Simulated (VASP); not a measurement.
Set up this calculation in VASP 6.6.1, as the native input.

| Quantity | Value |
| --- | --- |
| Task | single point |
| Functional | LDA |
| Potentials or basis | VASP PAW LDA potentials, release 64 (Fe_sv, O) |
| Cutoff | 700 eV |
| k mesh | 7 × 7 × 7 |
| Occupations | gaussian, width 0.05 eV |
| Spin | no spin polarisation |
| Hubbard terms | Fe d U = 1.0 eV |
| Dipole correction | no |
| Further INCAR settings | ALGO = Normal; EDIFF = 1e-06; NBANDS = 30 |

The structure of FeO lies in POSCAR:

```
FeO
1.0
    2.9029055100      0.0000000000      0.0000000000
   -2.9029055000      5.0279798400      0.0000000000
    0.0000000000      0.0000000000      2.8330919500
Fe O
2 2
Direct
    0.0000000000      0.0000000000      0.0000000000
    0.0000000000      0.5000000000      0.0000000000
    0.6666666667      0.1666666667      0.5000000000
    0.6666666667      0.6666666667      0.5000000000
```

The input as run:

INCAR

```
SYSTEM = FeO
PREC = Accurate
ENCUT = 700
EDIFF = 1E-6
ISMEAR = 0
SIGMA = 0.05
LREAL = .FALSE.
LASPH = .TRUE.
NELM = 200
ALGO = Normal
ISIF = 2
LWAVE = .FALSE.
LCHARG = .FALSE.
LMAXMIX = 4
LDAU = .TRUE.
LDAUTYPE = 2
LDAUL = 2 -1
LDAUU = 1 0
LDAUJ = 0 0
LDAUPRINT = 1
NBANDS = 30
GGA_COMPAT = .FALSE.
```

KPOINTS

```
regular mesh
0
G
  7 7 7
  0 0 0
```

Potentials or basis: VASP PAW LDA potentials, release 64 (Fe_sv, O).

The run is started by

```sh
$ cat potpaw_LDA.64/Fe_sv/POTCAR potpaw_LDA.64/O/POTCAR > POTCAR
$ mpirun -np 1 vasp_std > vasp.out
```

It gave:

* Pressure: -43.6 GPa
* Largest force: 0.010 eV/Å
* Band gap on the k mesh: zero (bands 22 and 23 overlap by 0.46 eV)

Caveat: the stress differs along the axes, from -50 to -40 GPa; the run has no spin polarisation; U without spin polarisation on a metal has little footing.

Wall time 88 s on 1 thread of Intel(R) Xeon(R) Platinum 8259CL CPU @ 2.50GHz (Skylake/Cascade Lake), with other jobs on the host, peak memory 0.22 GiB.
